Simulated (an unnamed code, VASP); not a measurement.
## One calculation of TaN, two programs

```
Ta N
1.0
     0.00000    2.17900    2.20079
     2.17900    0.00000    2.20079
     2.17900    2.17900    0.00000
Ta N
1 1
Direct
  0.50000 0.50000 0.50000
  0.00000 0.00000 0.00000
```

Change from the starting cell: zz strain of +1 %, crystal datasets.

Alike in both runs: task electric field gradients; functional PBE; k mesh 9 × 9 × 9; occupations fermi-dirac, width 0.02 eV; no spin polarisation.

```csv
,VASP,unnamed code
version,VASP 6.6.1,unnamed code
potentials or method,"VASP PAW PBE potentials, release 64 (Ta_pv, N), cutoff 520 eV","all-electron PAW with datasets made for the crystal, scalar-relativistic"
```

|  | VASP | unnamed code | unnamed code less VASP |
| --- | --- | --- | --- |
| pressure (GPa) | 11.6 | 10.8 | -0.85 |
| traceless stress, the component that is largest in VASP (GPa) | -5.35 | -5.30 | +0.051 |
| size of Vzz on the site where it differs most (V/Å²) | 45.8 | 47.3 | +1.44 |

The unnamed code ran all-electron here, and VASP with PAW potentials.

Neither program's run includes spin-orbit coupling.

How long it took:

- unnamed code: 11 s of wall time on 1 thread of an Intel Xeon Platinum 8488C (Sapphire Rapids), started by `dft run input.yaml --threads 1 --pin off --max-ram 3072MiB --backend cpu --events-out ev --progress --plain --runs-dir out`.

Each time is that of a single run on a host shared with other jobs, which can slow it. A run may also have computed things that aren't shown. The unnamed code was a development build. These times show the scale of the cost.
